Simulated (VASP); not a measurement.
# TiTe2 in VASP: a series of runs, part 2 of 2

VASP 6.6.1. Earlier steps stand in the parts before.

## Step 3: Single point, PBE+D3(BJ)

This run uses another cell than the first one.

INCAR

```
ALGO     = Normal         # electronic algorithm
DIPOL    = 0.5 0.5 0.500
EDIFF    = 1E-6           # SCF threshold, eV
ENCUT    = 400            # plane-wave cutoff, eV
GGA      = PE             # functional
GGA_COMPAT= F            
IDIPOL   = 3            
ISIF     = 2              # what is computed and relaxed
ISMEAR   = 0              # smearing method
IVDW     = 12             # dispersion correction
LASPH    = T              # aspherical terms in the spheres
LCHARG   = F              # write CHGCAR
LDIPOL   = T            
LREAL    = F              # projectors in reciprocal space
LWAVE    = F              # write WAVECAR
NBANDS   = 19             # bands
NELM     = 120            # most SCF steps
NELMDL   = -8           
PREC     = Accurate       # precision mode
SIGMA    = 0.01           # smearing width, eV
```

KPOINTS

```
k-points
0
Gamma
  12 12 1
```

POSCAR

```
TiTe2
1.0
    3.3920000000      0.0000000000      0.0000000000
   -1.6960000000      2.9375581697      0.0000000000
    0.0000000000      0.0000000000     32.0000000000
Ti Te
1 2
Direct
    0.0000000000      0.0000000000      0.5000000000
    0.3333333333      0.6666666667      0.5579375000
    0.3333333333      0.6666666667      0.4420625000
```

Potentials or basis: VASP PAW PBE potentials, release 64 (Ti_sv, Te).

Started as:

```bash
> cat potpaw_PBE.64/Ti_sv/POTCAR potpaw_PBE.64/Te/POTCAR > POTCAR
> mpirun -np 1 vasp_std > vasp.out
```

Wall time 2.6 min (1 thread of Intel Xeon 8481C, shared host); peak memory 0.38 GiB.

It converged, with:

```
Free energy                : -16.5909 eV
Largest force              : 0.671 eV/Å
Band gap on the k mesh     : zero (bands 12 and 13 overlap by 0.38 eV)
Dispersion energy per atom : -0.414 eV
```

Forces on the atoms (eV/Å):
```
Ti   0.000  0.000  0.000
Te   0.000  0.000  0.671
Te   0.000  0.000 -0.671
```

Levels at points of the mesh, in eV from the Fermi level:
```
           k point  band 8  band 9  band 10  band 11  band 12  band 13  band 14  band 15  band 16  band 17
(0.00, 0.00, 0.00)   -2.49   -0.45    -0.45     0.03     0.32     0.32     3.53     3.53     3.70     3.70
(0.50, 0.00, 0.00)   -5.14   -3.08    -1.60    -1.37    -0.43    -0.01     2.17     2.20     3.26     3.63
```

Caveat: spin-orbit coupling is left out, which moves the levels of the heavy elements.

## Step 4: Single point, PBE+D3(BJ)

This run uses another cell than the first one.

INCAR

```
SYSTEM = TiTe2
PREC = Accurate
ENCUT = 400
EDIFF = 1E-6
ISMEAR = 0
SIGMA = 0.01
LREAL = .False.
LASPH = .True.
NELM = 120
ALGO = Normal
ISIF = 2
LWAVE = .False.
LCHARG = .False.
LDIPOL = .True.
IDIPOL = 3
DIPOL = 0.5 0.5 0.500
GGA = PE
IVDW = 12
NBANDS = 19
GGA_COMPAT = .False.
NELMDL = -8
```

KPOINTS

```
regular mesh
0
Gamma
  12 12 1
  0 0 0
```

POSCAR

```
TiTe2
1.0
    3.3920000000      0.0000000000      0.0000000000
   -1.6960000000      2.9375581697      0.0000000000
    0.0000000000      0.0000000000     32.0000000000
Ti Te
1 2
Direct
    0.0000000000      0.0000000000      0.5000000000
    0.3333333333      0.6666666667      0.5618281250
    0.3333333333      0.6666666667      0.4381718750
```

Potentials or basis: VASP PAW PBE potentials, release 64 (Ti_sv, Te).

Started as:

```bash
> cat potpaw_PBE.64/Ti_sv/POTCAR potpaw_PBE.64/Te/POTCAR > POTCAR
> mpirun -np 1 vasp_std > vasp.out
```

OUTCAR:

```text
SYSTEM = TiTe2
   PREC = Accurate
   ENCUT = 400
   EDIFF = 1E-6
   ISMEAR = 0
   LREAL = .False.
   LASPH = .True.
   NELM = 120
   ISIF = 2
   GGA = PE
   IVDW = 12
   NELMDL = -8
 IVDW          = 12

 ion  position               nearest neighbor table
   1  0.000  0.000  0.500-   2 2.78   3 2.78   2 2.78   3 2.78   2 2.78   3 2.78
   2  0.333  0.667  0.562-   1 2.78   1 2.78   1 2.78
   3  0.333  0.667  0.438-   1 2.78   1 2.78   1 2.78

  LATTYP: Found a hexagonal cell.
 ALAT       =     3.3920000000
 C/A-ratio  =     9.4339622642

  Lattice vectors:

 A1 = (   3.3920000000,   0.0000000000,   0.0000000000)
 A2 = (  -1.6960000000,   2.9375581697,   0.0000000000)
 A3 = (   0.0000000000,   0.0000000000,  32.0000000000)

Analysis of symmetry for initial positions (statically):
=====================================================================
 Subroutine PRICEL returns:
 Original cell was already a primitive cell.

 Routine SETGRP: Setting up the symmetry group for a
 hexagonal supercell.

 Subroutine GETGRP returns: Found 12 space group operations
[... 168 lines left out ...]
 val. band max:       -1.5941046462   @ k =   0.1667   0.0000   0.0000
 cond. band min:      -1.5644492947   @ k =   0.5000   0.0000   0.0000
 fundamental gap:      0.0296553515
 Fermi energy:        -1.5674917354

 k-point     1 :       0.0000    0.0000    0.0000
  band No.  band energies     occupation
      1     -58.4955      2.00000
      2     -34.7830      2.00000
      3     -34.7830      2.00000
      4     -34.7010      2.00000
      5     -14.6923      2.00000
      6     -14.1553      2.00000
[... 395 lines left out ...]
      6     -11.6880      2.00000
[... 11 lines left out ...]
     18       2.8881      0.00000
     19       3.0082      0.00000

------------------------ aborting loop because EDIFF is reached ----------------------------------------

 vacuum level on the upper side and lower side of the slab       (xc-potential included)        -0.006        -0.006

 Edisp (eV)   -1.20408

 E8    (eV) :    -0.5846

  FORCE on cell =-STRESS in cart. coord.  units (eV):
  Direction    XX          YY          ZZ          XY          YZ          ZX
  --------------------------------------------------------------------------------------
  -------------------------------------------------------------------------------------
  Total       1.51835     1.51835    -1.01877     0.00000     0.00000     0.00000
  in kB       7.62939     7.62939    -5.11912     0.00000     0.00000     0.00000
  external pressure =        3.38 kB  Pullay stress =        0.00 kB

 VOLUME and BASIS-vectors are now :
 -----------------------------------------------------------------------------
  energy-cutoff  :      400.00
  volume of cell :      318.85
      direct lattice vectors                 reciprocal lattice vectors
     3.392000000  0.000000000  0.000000000     0.294811321  0.170209395  0.000000000
    -1.696000000  2.937558170  0.000000000     0.000000000  0.340418791  0.000000000
     0.000000000  0.000000000 32.000000000     0.000000000  0.000000000  0.031250000

 POSITION                                       TOTAL-FORCE (eV/Angst)
 -----------------------------------------------------------------------------------
      0.00000      0.00000     16.00000        -0.000000      0.000000      0.000000
     -0.00000      1.95837     17.97850        -0.000000      0.000000     -0.238082
     -0.00000      1.95837     14.02150         0.000000     -0.000000      0.238082
 -----------------------------------------------------------------------------------
    total drift:                                0.000000     -0.000000     -0.000000

  FREE ENERGIE OF THE ION-ELECTRON SYSTEM (eV)
  ---------------------------------------------------
  free  energy   TOTEN  =       -16.6423710988 eV

  energy  without entropy=      -16.6422637530  energy(sigma->0) =      -16.64231743

 vacuum level on the upper side and lower side of the slab         2.892         2.892
```

stdout:

```text
POSCAR found type information on POSCAR TiTe
 POSCAR found :  2 types and       3 ions
 scaLAPACK will be used
 LDA part: xc-table for (Slater+PW92), standard interpolation
 POSCAR, INCAR and KPOINTS ok, starting setup
 FFT: planning ... GRIDC
 FFT: planning ... GRID_SOFT
 FFT: planning ... GRID
 WAVECAR not read
 entering main loop
```

Run time: 2.7 min. Hardware: 1 thread of Intel Xeon (Emerald Rapids), shared host; peak memory 0.38 GiB.

Results:

```yaml
Free_energy: -16.6424 eV
Largest_force: 0.238 eV/Å
Band_gap_on_the_k_mesh: zero (bands 12 and 13 overlap by 0.52 eV)
Dispersion_energy_per_atom: -0.401 eV
```

Forces on the atoms (eV/Å):
```
Ti   0.000  0.000  0.000
Te   0.000  0.000 -0.238
Te   0.000  0.000  0.238
```

Caveat: spin-orbit coupling is left out, which moves the levels of the heavy elements.

## Step 5: Summary

```tsv
cell	gap on the mesh (eV)	largest force (eV/Å)
a = 3.687, b = 3.687, c = 32.000 Å, angles 90.0, 90.0, 120.0°, 3 atoms, atomic positions A	none	0.57
a = 3.392, b = 3.392, c = 32.000 Å, angles 90.0, 90.0, 120.0°, 3 atoms, atomic positions A	none	0.67
a = 3.392, b = 3.392, c = 32.000 Å, angles 90.0, 90.0, 120.0°, 3 atoms, atomic positions B	none	0.24
```

Alike in all rows: task single point; level PBE+D3(BJ); potentials or basis VASP PAW PBE potentials, release 64 (Ti_sv, Te); no spin polarisation; k mesh 12 × 12 × 1; cutoff (eV) 400; smearing gaussian 0.01 eV.

Caveats: spin-orbit coupling is left out, which moves the levels of the heavy elements.

Absolute energies hang on the potentials; compare differences alone.

The gap in the log of VASP goes by the Fermi energy; the results here count the filled bands.